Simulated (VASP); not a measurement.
## SnTe: single point with PBEsol

The system is SnTe.

```
Te Sn
1.0
     0.00000    3.15085    3.15085
     3.15085    0.00000    3.15085
     3.15085    3.15085    0.00000
Te Sn
1 1
Direct
  0.51587 0.51587 0.48413
  0.00000 0.00000 0.00000
```

```
Program                : VASP 6.6.1
Task                   : single point
Functional             : PBEsol
Potentials or basis    : VASP PAW PBE potentials, release 64 (Te, Sn_d)
Cutoff                 : 500 eV
k mesh                 : 11 × 11 × 11
Occupations            : gaussian, width 0.02 eV
Spin                   : no spin polarisation
Dipole correction      : no
Further INCAR settings : ALGO = Normal; EDIFF = 1e-06; NBANDS = 17
```

* Pressure: -0.2 GPa
* Largest force: 0.038 eV/Å
* Band gap on the k mesh: 0.50 eV

Forces in eV/Å, atoms in the order of the input:
```
Te   0.000  0.000 -0.038
Sn   0.000  0.000  0.038
```

Stress tensor (GPa, compression positive):
```
-0.26  0.00  0.00
 0.00 -0.26  0.00
 0.00  0.00  0.02
```

Levels at points of the mesh, in eV from the valence-band top:
| k point | band 7 | band 8 | band 9 | band 10 | band 11 | band 12 | band 13 | band 14 |
| --- | --- | --- | --- | --- | --- | --- | --- | --- |
| (0.00, 0.00, 0.00) | -4.48 | -1.94 | -1.91 | -1.91 | 3.48 | 3.48 | 3.57 | 4.94 |

Run time: 49 s on 1 thread of Intel Xeon 8481C, with other jobs on the host, peak memory 0.27 GiB.

Caveat: semilocal functionals underestimate gaps, and a narrow one can read as zero; the PAW data sets were made with another functional, which shifts forces and pressure a little; spin-orbit coupling is left out, which moves the levels of the heavy elements. A k mesh can miss the band edges.
